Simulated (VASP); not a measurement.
A run of VASP 6.6.1:

File INCAR:

```
SYSTEM = MgO
ALGO = Normal ; EDIFF = 1E-6
ENCUT = 840 ; GGA = PE
GGA_COMPAT = .False. ; ISIF = 2
ISMEAR = -1 ; LASPH = .True.
LCHARG = .False. ; LREAL = .False.
LWAVE = .False. ; NBANDS = 15
NELM = 120 ; PREC = Accurate
SIGMA = 0.05
```

File KPOINTS:

```
k-points
0
Gamma
  8 8 8
  0 0 0
```

POSCAR

```
MgO
1.0
    0.0000000000      2.1090500000      2.1090500000
    2.1090500000      0.0000000000      2.1090500000
    2.1090500000      2.1090500000      0.0000000000
Mg O
1 1
Direct
    0.0000000000      0.0000000000      0.0000000000
    0.5000000000      0.5000000000      0.5000000000
```

Potentials or basis: VASP PAW PBE potentials, release 64 (Mg_sv, O).

Command:

```bash
$ cat potpaw_PBE.64/Mg_sv/POTCAR potpaw_PBE.64/O/POTCAR > POTCAR
$ mpirun -np 1 vasp_std > vasp.out
```

Hardware: 1 thread of Intel(R) Xeon(R) Platinum 8259CL CPU @ 2.50GHz (Skylake/Cascade Lake), with other jobs on the host.

Problem. How long does it take, and how much memory?

Solution. Run time: 14 s on 1 thread of Intel(R) Xeon(R) Platinum 8259CL CPU @ 2.50GHz (Skylake/Cascade Lake), on a shared host, peak memory 0.15 GiB. Counts: scf iterations 12, k points 29.
